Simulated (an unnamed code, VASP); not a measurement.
## Si in VASP and in the unnamed code

```
CELL_PARAMETERS angstrom
0.00000 2.71356 2.71356
2.71356 0.00000 2.71356
2.71356 2.71356 0.00000
ATOMIC_POSITIONS crystal
Si 0.75000 0.75000 0.75000
Si 0.50000 0.50000 0.50000
```

Alike in both runs: task single point; functional PBE; k mesh 4 × 4 × 4; no spin polarisation.

```csv
,VASP,unnamed code
version,VASP 6.6.1,unnamed code
potentials or method,"VASP PAW PBE potentials, release 64 (Si), cutoff 500 eV","plane waves, PAW"
occupations,"gaussian, width 0.01 eV",fixed
valence electrons in the cell,8,8
```

|  | VASP | unnamed code | unnamed code less VASP |
| --- | --- | --- | --- |
| gap on the k mesh at the Fermi level (eV) | 0.69 | 0.69 | -0.002 |

The k mesh is coarse, so the values compare programs but aren't converged.

Time and hardware:

|  | VASP | unnamed code |
| --- | --- | --- |
| wall time | not given | 0.67 s |
| run on | 1 core | 1 thread |
| processor | Intel Xeon 8259CL | Intel Xeon at 2.3 GHz |
| launch command | `mpirun -np 1 vasp_std > vasp.out` | not recorded |

Each run was timed once on a shared host, so it is rough. A run may also have computed things that aren't shown. The unnamed code was a development build.
